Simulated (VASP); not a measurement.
# Zn16HS16 (a cell with a defect) in VASP: single point with PBE

Aim: the single point of Zn16HS16 (a cell with a defect) with PBE.

Everything below comes from runs of VASP 6.6.1. Logs are shortened: lines on timing, memory, paths and dates and some standing lists are left out, and cuts for length are marked.

## Step 1: The cell of the first run

The cell holds a defect, 33 atoms: a = 9.429 Å, b = 9.429 Å, c = 9.429 Å, α = 109.47°, β = 109.47°, γ = 109.47°.

## Step 2: Single point, PBE

INCAR

```
PREC = Accurate
ENCUT = 400
EDIFF = 1E-6
ISMEAR = -1
SIGMA = 0.01
LREAL = Auto
LASPH = T
NELM = 120
ALGO = Normal
ISIF = 2
LWAVE = F
LCHARG = F
GGA = PE
NBANDS = 166
NELECT = 290.0
GGA_COMPAT = F
```

KPOINTS

```
regular mesh
0
Gamma
  1 1 1
```

POSCAR

```
Zn16HS16
1.0
   -5.4436607500      5.4436607500     -5.4436607500
    5.4436607500      5.4436607500      5.4436607500
    5.4436607500     -5.4436607500     -5.4436607500
Zn S H
16 16 1
Direct
   -0.0028457063      0.0459379759     -0.0000346293
   -0.0012110842      0.2492119989      0.7537667531
   -0.0025795473      0.5011917807      0.5012091038
   -0.0022970268      0.7535604822      0.2451014650
    0.2581626492      0.0034836329      0.7551817553
    0.2508035755      0.2479693589      0.5012108815
    0.2448700673      0.4953004244      0.2460434759
    0.2432479321      0.7494649027     -0.0000433755
    0.4961477948     -0.0000936419      0.4986704085
    0.5028980326      0.2482543469      0.2447249353
    0.4988112248      0.4932586750     -0.0000539104
    0.4907610785      0.7413093939      0.7464764078
    0.7442638515     -0.0051914518      0.2534712426
    0.7988729059      0.2476037946     -0.0000565602
    0.7525648955      0.5084571933      0.7548194283
    0.7495274051      0.7466904313      0.4986660319
    0.0018182841     -0.0045769496      0.7396582873
   -0.0013271796      0.2491233185      0.4982122517
    0.0054886479      0.5128615846      0.2604628979
   -0.0011963909      0.7628614617     -0.0000440947
    0.2479334045     -0.0015601918      0.5000038624
    0.2620989409      0.2557255301      0.2602494276
    0.2519581610      0.5025034731     -0.0000812102
    0.2461481595      0.7480660499      0.7504809289
    0.4956379642     -0.0024530893      0.2494337793
    0.5126148940      0.2492539568     -0.0000475144
    0.4974843344      0.4967142503      0.7505682384
    0.5003419385      0.7507895464      0.5016481095
    0.7323034861     -0.0173947488     -0.0000186596
    0.7450032402      0.2523653790      0.7394411258
    0.7478859310      0.4983979222      0.4999175138
    0.7468695537      0.7460963455      0.2493313124
   -0.0107069843      0.2388422272      0.0000012760
```

Potentials or basis: VASP PAW PBE potentials, release 64 (Zn, S, H).

The run is started by

```bash
> cat potpaw_PBE.64/Zn/POTCAR potpaw_PBE.64/S/POTCAR potpaw_PBE.64/H/POTCAR > POTCAR
> mpirun -np 1 vasp_gam > vasp.out
```

OUTCAR:

```text
PREC = Accurate
   ENCUT = 400
   EDIFF = 1E-6
   ISMEAR = -1
   LREAL = Auto
   LASPH = T
   NELM = 120
   ISIF = 2
   GGA = PE
   NELECT = 290.0

 ion  position               nearest neighbor table
   1  0.997  0.046  1.000-  33 1.84  22 2.36  17 2.36  29 2.37  20 2.67
   2  0.999  0.249  0.754-  30 2.36  17 2.36  23 2.37  18 2.41
   3  0.997  0.501  0.501-  19 2.33  31 2.34  24 2.34  18 2.37
   4  0.998  0.754  0.245-  19 2.35  20 2.35  32 2.36  21 2.36
   5  0.258  0.003  0.755-  26 2.34  17 2.35  24 2.36  21 2.36
   6  0.251  0.248  0.501-  22 2.33  21 2.34  27 2.34  18 2.37
   7  0.245  0.495  0.246-  22 2.36  19 2.36  23 2.37  28 2.41
   8  0.243  0.749  1.000-  20 2.35  23 2.36  24 2.36  25 2.36
   9  0.496  1.000  0.499-  30 2.33  21 2.34  25 2.34  28 2.37
  10  0.503  0.248  0.245-  26 2.34  22 2.35  25 2.36  31 2.36
  11  0.499  0.493  1.000-  26 2.35  23 2.36  27 2.36  32 2.36
  12  0.491  0.741  0.746-  29 2.32  27 2.34  24 2.34  28 2.37
  13  0.744  0.995  0.253-  29 2.32  25 2.34  32 2.34  18 2.37
  14  0.799  0.248  1.000-  33 1.82  30 2.36  19 2.36  29 2.36  26 2.70
  15  0.753  0.508  0.755-  20 2.35  30 2.35  27 2.36  31 2.36
  16  0.750  0.747  0.499-  17 2.33  31 2.34  32 2.34  28 2.37
  17  0.002  0.995  0.740-  16 2.33   5 2.35   1 2.36   2 2.36
  18  0.999  0.249  0.498-  13 2.37   3 2.37   6 2.37   2 2.41
  19  0.005  0.513  0.260-   3 2.33   4 2.35  14 2.36   7 2.36
  20  0.999  0.763  1.000-  15 2.35   4 2.35   8 2.35   1 2.67
[... 10 lines left out ...]
  31  0.748  0.498  0.500-  16 2.34   3 2.34  15 2.36  10 2.36
  32  0.747  0.746  0.249-  16 2.34  13 2.34   4 2.36  11 2.36
  33  0.989  0.239  0.000-  14 1.82   1 1.84

  LATTYP: Found a body centered cubic cell.
 ALAT       =    10.8873215000

  Lattice vectors:

 A1 = (  -5.4436607500,   5.4436607500,  -5.4436607500)
 A2 = (   5.4436607500,   5.4436607500,   5.4436607500)
 A3 = (   5.4436607500,  -5.4436607500,  -5.4436607500)

Analysis of symmetry for initial positions (statically):
=====================================================================
 Subroutine PRICEL returns:
 Original cell was already a primitive cell.

 Routine SETGRP: Setting up the symmetry group for a
 body centered cubic supercell.

 Subroutine GETGRP returns: Found  1 space group operations
 (whereof  1 operations were pure point group operations)
 out of a pool of 48 trial point group operations.

The static configuration has the point symmetry C_1 .

Analysis of symmetry for dynamics (positions and initial velocities):
=====================================================================
 Subroutine PRICEL returns:
 Original cell was already a primitive cell.

 Routine SETGRP: Setting up the symmetry group for a
 body centered cubic supercell.

 Subroutine GETGRP returns: Found  1 space group operations
 (whereof  1 operations were pure point group operations)
 out of a pool of 48 trial point group operations.

The dynamic configuration has the point symmetry C_1 .

 Subroutine INISYM returns: Found  1 space group operations
 (whereof  1 operations are pure point group operations),
 and found     1 'primitive' translations

----------------------------------------------------------------------------------------

                                     Primitive cell

  volume of cell :     645.2576

  direct lattice vectors                    reciprocal lattice vectors
    -5.443660750  5.443660750 -5.443660750     0.000000000  0.091849956 -0.091849956
     5.443660750  5.443660750  5.443660750     0.091849956  0.091849956  0.000000000
     5.443660750 -5.443660750 -5.443660750     0.091849956  0.000000000 -0.091849956

  length of vectors
     9.428696998  9.428696998  9.428696998     0.129895453  0.129895453  0.129895453

  position of ions in fractional coordinates (direct lattice)
     0.997154294  0.045937976  0.999965371
     0.998788916  0.249211999  0.753766753
     0.997420453  0.501191781  0.501209104
     0.997702973  0.753560482  0.245101465
     0.258162649  0.003483633  0.755181755
     0.250803576  0.247969359  0.501210882
[... 25 lines left out ...]
     0.746869554  0.746096345  0.249331312
     0.989293016  0.238842227  0.000001276

  ion indices of the primitive-cell ions
   primitive index   ion index
                 1           1
                 2           2
                 3           3
                 4           4
                 5           5
                 6           6
[... 25 lines left out ...]
                32          32
                33          33

----------------------------------------------------------------------------------------

 KPOINTS: regular mesh

Automatic generation of k-mesh.
 Grid dimensions read from file:
 generate k-points for:    1    1    1

 Generating k-lattice:

  Cartesian coordinates                     Fractional coordinates (reciprocal lattice)
     0.000000000  0.091849956 -0.091849956     1.000000000  0.000000000  0.000000000
     0.091849956  0.091849956  0.000000000     0.000000000  1.000000000  0.000000000
     0.091849956  0.000000000 -0.091849956     0.000000000  0.000000000  1.000000000

  Length of vectors
     0.129895453  0.129895453  0.129895453

  Shift w.r.t. Gamma in fractional coordinates (k-lattice)
     0.000000000  0.000000000  0.000000000

 Subroutine IBZKPT returns following result:
 ===========================================

 Found      1 irreducible k-points:

 Following reciprocal coordinates:
            Coordinates               Weight
  0.000000  0.000000  0.000000      1.000000
   k-points           NKPTS =      1   k-points in BZ     NKDIM =      1   number of bands    NBANDS=    166
   number of dos      NEDOS =    301   number of ions     NIONS =     33
   total plane-waves  NPLWV = 262144
   dimension x,y,z NGX =    64 NGY =   64 NGZ =   64
   dimension x,y,z NGXF=   128 NGYF=  128 NGZF=  128
   ions per type =              16  16   1
   NGX,Y,Z   is equivalent  to a cutoff of  11.28, 11.28, 11.28 a.u.
   NGXF,Y,Z  is equivalent  to a cutoff of  22.57, 22.57, 22.57 a.u.
 SYSTEM =  unknown system
   PREC   = accura    normal or accurate (medium, high low for compatibility)
   ISTART =      0    job   : 0-new  1-cont  2-samecut
   ICHARG =      2    charge: 1-file 2-atom 10-const
   ISPIN  =      1    spin polarized calculation?
   LNONCOLLINEAR =      F non collinear calculations
   LSORBIT =      F    spin-orbit coupling
   LASPH  =      T    aspherical Exc in radial PAW
   ENCUT  =  400.0 eV  29.40 Ry    5.42 a.u.  15.38 15.38 15.38*2*pi/ulx,y,z
   NELM   =    120;   NELMIN=  2; NELMDL= -5     # of ELM steps
   EDIFF  = 0.1E-05   stopping-criterion for ELM
   LREAL  =      T    real-space projection
   EDIFFG = 0.1E-04   stopping-criterion for IOM
   NSW    =      0    number of steps for IOM
   IBRION =     -1    ionic relax: 0-MD 1-quasi-New 2-CG
   NFREE  =      0    steps in history (QN), initial steepest desc. (CG)
   ISIF   =      2    stress and relaxation
   ISYM   =      2    0-nonsym 1-usesym 2-fastsym
   POTIM  = 0.5000    time-step for ionic-motion
   TEBEG  =    0.0;   TEEND  =   0.0 temperature during run
   PSTRESS=    0.0 pullay stress
   NELECT =     290.0000    total number of electrons
   NUPDOWN=      -1.0000    fix difference up-down
   EMIN   =  10.00;   EMAX   =-10.00  energy-range for DOS
   EFERMI =   0.00;   METHOD = LEGACY
   ISMEAR =    -1;   SIGMA  =   0.01  broadening in eV -4-tet -1-fermi 0-gaus
   EFERMI_NEDOS =   21; number of points for ismear=-14 and -15
   IALGO  =     38    algorithm
   IMIX   =      4    mixing-type and parameters
     AMIX     =   0.40;   BMIX     =  1.00
     AMIX_MAG =   1.60;   BMIX_MAG =  1.00
  volume/ion in A,a.u.               =      19.55       131.95
  Fermi-wavevector in a.u.,A,eV,Ry     =   1.253997  2.369710 21.395272  1.572508
  Thomas-Fermi vector in A             =   2.387823
   LORBIT       =      0    0 simple, 1 ext, 2 COOP (PROOUT), +10 PAW based schemes
   GGA     = PE    functional components
   LHFCALC =     F    Hartree Fock is set to
   AEXX    =    0.0000 exact exchange contribution
   IVDW    =     0    specifies the selected vdW correction
   LEPSILON=     F    determine dielectric tensor
   LRPA    =     F    only Hartree local field effects (RPA)
 non-spin polarized calculation
  energy-cutoff  :      400.00
  volume of cell :      645.26
 maximum number of plane-waves:      5925
 NGX is ok and might be reduce to    64

 number of electron     289.9999983 magnetization

 Free energy of the ion-electron system (eV)
  ---------------------------------------------------
  ext. energy  EPLUGINS =         0.00000000
  ---------------------------------------------------
  free energy    TOTEN  =      -106.94465250 eV

  energy without entropy =     -106.94465250  energy(sigma->0) =     -106.94465250

 E-fermi :   2.4430     XC(G=0):  -9.5809

 val. band max:        2.1636347313   @ k =   0.0000   0.0000   0.0000
 cond. band min:       4.1650122796   @ k =   0.0000   0.0000   0.0000
 fundamental gap:      2.0013775483
 Fermi energy:         2.4429848304

 k-point     1 :       0.0000    0.0000    0.0000
  band No.  band energies     occupation
      1     -11.0515      2.00000
      2     -10.2393      2.00000
      3     -10.2355      2.00000
      4     -10.2353      2.00000
      5     -10.2338      2.00000
      6     -10.2294      2.00000
[... 149 lines left out ...]
    156       6.6588      0.00000
    157       6.6643      0.00000
 [bands above 157 left out]

------------------------ aborting loop because EDIFF is reached ----------------------------------------

  FORCE on cell =-STRESS in cart. coord.  units (eV):
  Direction    XX          YY          ZZ          XY          YZ          ZX
  --------------------------------------------------------------------------------------
  -------------------------------------------------------------------------------------
  Total       11.4900933     11.7123861     11.4914120     -0.0217195     -0.0163274     -1.2359160
  in kB       28.5299487     29.0819025     28.5332229     -0.0539297     -0.0405410     -3.0687844
  external PRESSURE =      28.7150247 kB  Pullay stress =       0.0000000 kB

 VOLUME and BASIS-vectors are now :
 -----------------------------------------------------------------------------
  energy-cutoff  :      400.00
  volume of cell :      645.26
      direct lattice vectors                 reciprocal lattice vectors
    -5.443660750  5.443660750 -5.443660750     0.000000000  0.091849956 -0.091849956
     5.443660750  5.443660750  5.443660750     0.091849956  0.091849956  0.000000000
     5.443660750 -5.443660750 -5.443660750     0.091849956  0.000000000 -0.091849956

 POSITION                                       TOTAL-FORCE (eV/Angst)
 -----------------------------------------------------------------------------------
      0.26537      0.23477    -10.62157        -0.002374     -0.000632     -0.000813
      0.02281      2.69044     -8.18369        -0.000217      0.000675     -0.000598
      0.02711      5.42952     -5.42971         0.001274      0.001035      0.000569
      0.00522      8.19903     -2.66328        -0.004844      0.001707      0.003607
      2.72457     -2.68664     -5.49734         0.004121      0.001090     -0.002705
      2.71299     -0.01327     -2.74385        -0.001343      0.000624     -0.001463
[... 25 lines left out ...]
      1.35307      6.76992     -1.36148        -0.001235      0.001817     -0.000553
     -4.08519      6.68554     -4.08521        -0.000131      0.014086      0.000485
 -----------------------------------------------------------------------------------
    total drift:                               -0.002590     -0.006612     -0.000835

  FREE ENERGIE OF THE ION-ELECTRON SYSTEM (eV)
  ---------------------------------------------------
  free  energy   TOTEN  =      -106.9446524954 eV

  energy  without entropy=     -106.9446524954  energy(sigma->0) =     -106.94465250
```

It took 4.1 min on 1 thread of Intel Xeon 8481C, shared host; peak memory 0.56 GiB.

What came out:

| Quantity | Value |
| --- | --- |
| Free energy | -106.9447 eV |
| Largest force | 0.018 eV/Å |

Forces on the atoms (eV/Å):
```
Zn  -0.002 -0.001 -0.001
Zn   0.000  0.001 -0.001
Zn   0.001  0.001  0.001
Zn  -0.005  0.002  0.004
Zn   0.004  0.001 -0.003
Zn  -0.001  0.001 -0.001
Zn   0.000  0.003  0.000
Zn   0.001 -0.007  0.001
Zn   0.001  0.001  0.000
Zn  -0.003  0.003  0.003
Zn   0.000 -0.007  0.000
Zn  -0.002 -0.001  0.005
Zn   0.004 -0.002 -0.002
Zn   0.003 -0.003  0.004
Zn   0.002  0.000 -0.006
Zn   0.000  0.000 -0.001
S   -0.008 -0.002 -0.001
S    0.003 -0.005 -0.004
S    0.009 -0.003  0.002
S    0.011  0.009  0.010
S    0.001 -0.002  0.001
S   -0.002 -0.002 -0.010
S    0.000  0.003 -0.002
S    0.000  0.002  0.000
S    0.000  0.001  0.001
S   -0.009  0.009 -0.010
S   -0.001  0.002 -0.001
S   -0.004 -0.004  0.003
S   -0.002 -0.011  0.000
S    0.001 -0.004  0.009
S   -0.001 -0.002  0.001
S   -0.001  0.002 -0.001
H    0.000  0.014  0.000
```

Levels at points of the mesh, in eV from the Fermi level:
| k point | band 142 | band 143 | band 144 | band 145 | band 146 | band 147 | band 148 | band 149 |
| --- | --- | --- | --- | --- | --- | --- | --- | --- |
| (0.00, 0.00, 0.00) | -0.50 | -0.49 | -0.46 | -0.28 | 1.72 | 2.96 | 2.98 | 3.45 |

Caveat: the k points lie up to 0.82 Å⁻¹ apart, too coarse for converged energies, forces and pressures; the cell carries a net charge on a neutralising background, which shifts energy and pressure; the cell is charged against a uniform background, so pressure and absolute levels hang on convention.
